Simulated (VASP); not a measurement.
# Mo (Im-3m) in VASP: elastic constants with PBE

Aim: the elastic constants of Mo with PBE.

Program: VASP 6.6.1. These are calculated values, not measurements. Logs are shortened: lines on timing, memory, paths and dates and some standing lists are left out, and cuts for length are marked.

### 1 The cell of the first run

The structure is cubic, space group Im-3m (No. 229). The conventional cell has a = 3.025 Å, b = 3.025 Å, c = 3.025 Å, α = 90.00°, β = 90.00°, γ = 90.00°. Mo (site symmetry m-3m) has 14 Mo at 2.62 to 3.02 Å within 3.5 Å.

### 2 Elastic constants, PBE

INCAR reads:

```
PREC = Accurate
ENCUT = 600
EDIFF = 1E-8
ISMEAR = -1
SIGMA = 0.15
LREAL = F
LASPH = T
NELM = 100
ALGO = Fast
ISIF = 3
LWAVE = F
LCHARG = F
GGA = PE
NBANDS = 13
IBRION = 6
NFREE = 2
POTIM = 0.015
NSW = 1
```

KPOINTS reads:

```
Automatic mesh
0
Gamma
  20 20 20
```

POSCAR reads:

```
Mo
1.0
   -1.5124833508      1.5124833508      1.5124833508
    1.5124833508     -1.5124833508      1.5124833508
    1.5124833508      1.5124833508     -1.5124833508
Mo
1
Direct
    0.0000000000      0.0000000000      0.0000000000
```

Potentials or basis: VASP PAW PBE potentials, release 64 (Mo_sv).

On the command line:

```console
$ cat potpaw_PBE.64/Mo_sv/POTCAR > POTCAR
$ mpirun -np 1 vasp_std > vasp.out
```

OUTCAR:

```text
PREC = Accurate
   ENCUT = 600
   EDIFF = 1E-8
   ISMEAR = -1
   LREAL = F
   LASPH = T
   NELM = 100
   ISIF = 3
   GGA = PE
   IBRION = 6
   NFREE = 2
   POTIM = 0.015
   NSW = 1

 ion  position               nearest neighbor table
   1  0.000  0.000  0.000-

  LATTYP: Found a body centered cubic cell.
 ALAT       =     3.0249667016

  Lattice vectors:

 A1 = (  -1.5124833508,   1.5124833508,   1.5124833508)
 A2 = (   1.5124833508,  -1.5124833508,   1.5124833508)
 A3 = (   1.5124833508,   1.5124833508,  -1.5124833508)

Analysis of symmetry for initial positions (statically):
=====================================================================
 Subroutine PRICEL returns:
 Original cell was already a primitive cell.

 Routine SETGRP: Setting up the symmetry group for a
 body centered cubic supercell.

 Subroutine GETGRP returns: Found 48 space group operations
 (whereof 48 operations were pure point group operations)
 out of a pool of 48 trial point group operations.

The static configuration has the point symmetry O_h .

Analysis of symmetry for dynamics (positions and initial velocities):
=====================================================================
 Subroutine PRICEL returns:
 Original cell was already a primitive cell.

 Routine SETGRP: Setting up the symmetry group for a
 body centered cubic supercell.

 Subroutine GETGRP returns: Found 48 space group operations
 (whereof 48 operations were pure point group operations)
 out of a pool of 48 trial point group operations.

The dynamic configuration has the point symmetry O_h .

 Subroutine INISYM returns: Found 48 space group operations
 (whereof 48 operations are pure point group operations),
 and found     1 'primitive' translations

----------------------------------------------------------------------------------------

                                     Primitive cell

  volume of cell :      13.8399

  direct lattice vectors                    reciprocal lattice vectors
    -1.512483351  1.512483351  1.512483351     0.000000000  0.330582151  0.330582151
     1.512483351 -1.512483351  1.512483351     0.330582151  0.000000000  0.330582151
     1.512483351  1.512483351 -1.512483351     0.330582151  0.330582151  0.000000000

  length of vectors
     2.619698009  2.619698009  2.619698009     0.467513762  0.467513762  0.467513762

  position of ions in fractional coordinates (direct lattice)
     0.000000000  0.000000000  0.000000000

  ion indices of the primitive-cell ions
   primitive index   ion index
                 1           1

----------------------------------------------------------------------------------------

 KPOINTS: Automatic mesh

Automatic generation of k-mesh.
 Grid dimensions read from file:
 generate k-points for:   20   20   20

 Generating k-lattice:

  Cartesian coordinates                     Fractional coordinates (reciprocal lattice)
     0.000000000  0.016529108  0.016529108     0.050000000  0.000000000  0.000000000
     0.016529108  0.000000000  0.016529108     0.000000000  0.050000000  0.000000000
     0.016529108  0.016529108  0.000000000     0.000000000  0.000000000  0.050000000

  Length of vectors
     0.023375688  0.023375688  0.023375688

  Shift w.r.t. Gamma in fractional coordinates (k-lattice)
     0.000000000  0.000000000  0.000000000

 Subroutine IBZKPT returns following result:
 ===========================================

 Found    256 irreducible k-points:

 Following reciprocal coordinates:
            Coordinates               Weight
  0.000000  0.000000  0.000000      1.000000
  0.050000  0.000000  0.000000     12.000000
  0.100000  0.000000  0.000000     12.000000
  0.150000  0.000000  0.000000     12.000000
  0.200000  0.000000  0.000000     12.000000
  0.250000  0.000000  0.000000     12.000000
[... 16 lines left out ...]
  0.200000  0.100000 -0.000000     48.000000
  0.250000  0.100000 -0.000000     48.000000
 [... further k-points ...]
   k-points           NKPTS =    256   k-points in BZ     NKDIM =    256   number of bands    NBANDS=     13
   number of dos      NEDOS =    301   number of ions     NIONS =      1
   total plane-waves  NPLWV =  13824
   dimension x,y,z NGX =    24 NGY =   24 NGZ =   24
   dimension x,y,z NGXF=    48 NGYF=   48 NGZF=   48
[... 22 lines left out ...]
   TEBEG  =    0.0;   TEEND  =   0.0 temperature during run
   PSTRESS=    0.0 pullay stress
   NELECT =      14.0000    total number of electrons
   NUPDOWN=      -1.0000    fix difference up-down
   EMIN   =  10.00;   EMAX   =-10.00  energy-range for DOS
   EFERMI =   0.00;   METHOD = LEGACY
   ISMEAR =    -1;   SIGMA  =   0.15  broadening in eV -4-tet -1-fermi 0-gaus
   EFERMI_NEDOS =   21; number of points for ismear=-14 and -15
   IALGO  =     68    algorithm
   IMIX   =      4    mixing-type and parameters
     AMIX     =   0.40;   BMIX     =  1.00
     AMIX_MAG =   1.60;   BMIX_MAG =  1.00
  volume/ion in A,a.u.               =      13.84        93.40
  Fermi-wavevector in a.u.,A,eV,Ry     =   1.643388  3.105554 36.745605  2.700726
  Thomas-Fermi vector in A             =   2.733531
   LORBIT       =      0    0 simple, 1 ext, 2 COOP (PROOUT), +10 PAW based schemes
   GGA     = PE    functional components
   LHFCALC =     F    Hartree Fock is set to
   AEXX    =    0.0000 exact exchange contribution
   IVDW    =     0    specifies the selected vdW correction
   LEPSILON=     F    determine dielectric tensor
   LRPA    =     F    only Hartree local field effects (RPA)
 finite differences with symmetry
 non-spin polarized calculation
 RMM-DIIS sequential band-by-band and
  energy-cutoff  :      600.00
  volume of cell :       13.84
 maximum number of plane-waves:       476
 NGX is ok and might be reduce to    24
   NGX = 11   NGY = 11   NGZ = 11

--------------------------------------- Ionic step        1  -------------------------------------------

 number of electron      14.0000002 magnetization

 Free energy of the ion-electron system (eV)
  ---------------------------------------------------
  ext. energy  EPLUGINS =         0.00000000
  ---------------------------------------------------
  free energy    TOTEN  =       -10.70515335 eV

  energy without entropy =      -10.65990408  energy(sigma->0) =      -10.68252872

------------------------ aborting loop because EDIFF is reached ----------------------------------------

  FORCE on cell =-STRESS in cart. coord.  units (eV):
  Direction    XX          YY          ZZ          XY          YZ          ZX
  --------------------------------------------------------------------------------------
  -------------------------------------------------------------------------------------
  Total        3.9576913      3.9576913      3.9576913      0.0000000     -0.0000000     -0.0000000
  in kB      458.1637201    458.1637201    458.1637201      0.0000000     -0.0000000     -0.0000000
  external PRESSURE =     458.1637201 kB  Pullay stress =       0.0000000 kB
[... 86 lines left out ...]
  FREE ENERGIE OF THE ION-ELECTRON SYSTEM (eV)
  ---------------------------------------------------
  free  energy   TOTEN  =       -10.6388049272 eV

  energy  without entropy=      -10.5937229157  energy(sigma->0) =      -10.61626392

[... ionic steps 4 to 12 ...]

--------------------------------------- Ionic step       13  -------------------------------------------

 number of electron      14.0000001 magnetization

------------------------ aborting loop because EDIFF is reached ----------------------------------------
[... 65 lines left out ...]
--------------------------------------- Ionic step       15  -------------------------------------------

 number of electron      14.0000001 magnetization

 Free energy of the ion-electron system (eV)
  ---------------------------------------------------
  ext. energy  EPLUGINS =         0.00000000
  ---------------------------------------------------
  free energy    TOTEN  =       -10.70515243 eV

  energy without entropy =      -10.65990317  energy(sigma->0) =      -10.68252780

 E-fermi :  14.6809     XC(G=0): -14.0896

 val. band max:       14.6717584528   @ k =  -0.2500   0.3000   0.1000
 cond. band min:      14.6926397277   @ k =  -0.2500   0.3500   0.1000
 fundamental gap:      0.0208812748
 Fermi energy:        14.6808718079

 k-point     1 :       0.0000    0.0000    0.0000
  band No.  band energies     occupation
      1     -46.6782      2.00000
      2     -19.6002      2.00000
      3     -19.6002      2.00000
      4     -19.6002      2.00000
      5       7.0706      2.00000
      6      13.0334      1.99997
      7      13.0334      1.99997
      8      13.0334      1.99997
      9      16.5367      0.00001
     10      16.5367      0.00001
     11      29.6355      0.00000
     12      29.6355      0.00000
     13      29.6355      0.00000
[... 354 lines left out ...]
  band No.  band energies     occupation
      1     -46.3834      2.00000
      2     -20.9902      2.00000
      3     -20.0510      2.00000
      4     -19.6864      2.00000
      5       9.5188      2.00000
      6      11.3868      2.00000
      7      12.9256      1.99998
      8      15.8187      0.00102
      9      17.1818      0.00000
     10      17.7378      0.00000
     11      29.6041      0.00000
     12      31.4589      0.00000
     13      35.2076      0.00000

 [... further k-points ...]
[... 5 lines left out ...]
  --------------------------------------------------------------------------------------
  -------------------------------------------------------------------------------------
  Total        3.9576519      3.9576519      3.9576519      0.0000000      0.0000000     -0.0000000
  in kB      458.1591586    458.1591586    458.1591586      0.0000000      0.0000000     -0.0000000
  external PRESSURE =     458.1591586 kB  Pullay stress =       0.0000000 kB
[... 16 lines left out ...]
  FREE ENERGIE OF THE ION-ELECTRON SYSTEM (eV)
  ---------------------------------------------------
  free  energy   TOTEN  =       -10.7051524293 eV

  energy  without entropy=      -10.6599031672  energy(sigma->0) =      -10.68252780

 INTERNAL STRAIN TENSORS FROM STRAINED CELLS
 ============================================

 INTERNAL STRAIN TENSOR FOR ION    1 for displacements in x,y,z  (eV/Angst):
          X           Y           Z          XY          YZ          ZX
  --------------------------------------------------------------------------------
  x     0.00000    -0.00000    -0.00000     0.00000     0.00000     0.00000
  y    -0.00000    -0.00000     0.00000     0.00000     0.00000    -0.00000
  z     0.00000    -0.00000    -0.00000    -0.00000     0.00000     0.00000

 INTERNAL STRAIN TENSORS FROM DISPLACED ATOMS
 ============================================

 INTERNAL STRAIN TENSOR FOR ION    1 for displacements in x,y,z  (eV/Angst):
          X           Y           Z          XY          YZ          ZX
  --------------------------------------------------------------------------------
  x     0.00000     0.00000     0.00000     0.00000     0.00000     0.00000
  y     0.00000     0.00000     0.00000     0.00000     0.00000     0.00000
  z     0.00000     0.00000     0.00000     0.00000     0.00000     0.00000

 Eigenvectors and eigenvalues of the dynamical matrix
 ----------------------------------------------------

   1 f/i=    0.000000 THz     0.000000 2PiTHz    0.000000 cm-1     0.000000 meV
             X         Y         Z           dx          dy          dz
      0.000000  0.000000  0.000000     0.868243   -0.496139    0.000000

   2 f/i=    0.000000 THz     0.000000 2PiTHz    0.000000 cm-1     0.000000 meV
             X         Y         Z           dx          dy          dz
      0.000000  0.000000  0.000000    -0.496139   -0.868243    0.000000

   3 f/i=    0.000000 THz     0.000000 2PiTHz    0.000000 cm-1     0.000000 meV
             X         Y         Z           dx          dy          dz
      0.000000  0.000000  0.000000     0.000000    0.000000    1.000000

--------------------------------------------------------------------------------------------------------

 ELASTIC MODULI CONTR FROM IONIC RELAXATION (kBar)
 Direction    XX          YY          ZZ          XY          YZ          ZX
 --------------------------------------------------------------------------------
 XX           0.0000      0.0000      0.0000      0.0000      0.0000      0.0000
 YY           0.0000      0.0000      0.0000      0.0000      0.0000      0.0000
 ZZ           0.0000      0.0000      0.0000      0.0000      0.0000      0.0000
 XY           0.0000      0.0000      0.0000      0.0000      0.0000      0.0000
 YZ           0.0000      0.0000      0.0000      0.0000      0.0000      0.0000
 ZX           0.0000      0.0000      0.0000      0.0000      0.0000      0.0000
 --------------------------------------------------------------------------------

 TOTAL ELASTIC MODULI (kBar)
 Direction    XX          YY          ZZ          XY          YZ          ZX
 --------------------------------------------------------------------------------
 XX        6534.9667   2582.4096   2582.4096     -0.0000      0.0000     -0.0000
 YY        2582.4096   6534.9667   2582.4096     -0.0000      0.0000      0.0000
 ZZ        2582.4096   2582.4096   6534.9667      0.0000      0.0000      0.0000
 XY          -0.0000     -0.0000      0.0000   1559.7835     -0.0000      0.0000
 YZ           0.0000      0.0000      0.0000     -0.0000   1559.7835      0.0000
 ZX          -0.0000      0.0000      0.0000      0.0000      0.0000   1559.7835
 --------------------------------------------------------------------------------
```

It took 17 min on 1 thread of Intel Xeon 6975P-C (Granite Rapids), shared host; peak memory 0.83 GiB.

Results:

```
Elastic constants C11, C12, C44 : 699, 304, 156 GPa
Voigt bulk modulus              : 436 GPa
```

Elastic tensor in Voigt notation (GPa, in the Cartesian axes of the cell as first typed):
```
699 304 304   0   0   0
304 699 304   0   0   0
304 304 699   0   0   0
  0   0   0 156   0   0
  0   0   0   0 156   0
  0   0   0   0   0 156
```

Clamped-ion elastic tensor (GPa):
```
699 304 304   0   0   0
304 699 304   0   0   0
304 304 699   0   0   0
  0   0   0 156   0   0
  0   0   0   0 156   0
  0   0   0   0   0 156
```

On the elastic constants: the cell is under a pressure of 45.8 GPa, the mean of the first three numbers on the first "in kB" line of OUTCAR. With IBRION = 6, VASP's tables follow a convention in which the nine constants of the upper-left block (C11, C12, …, C33) lack the cell's pressure, while stability, moduli and sound speeds follow from the slopes of stress against strain, which include it. So 45.8 GPa was added to those nine, and the others, such as C44, are unchanged. That makes C11 699 GPa in place of 653, and the Voigt bulk modulus 436 GPa in place of 390. The table in the OUTCAR excerpt is as VASP printed it.

Caveat: the cell is under stress, which shifts elastic constants.
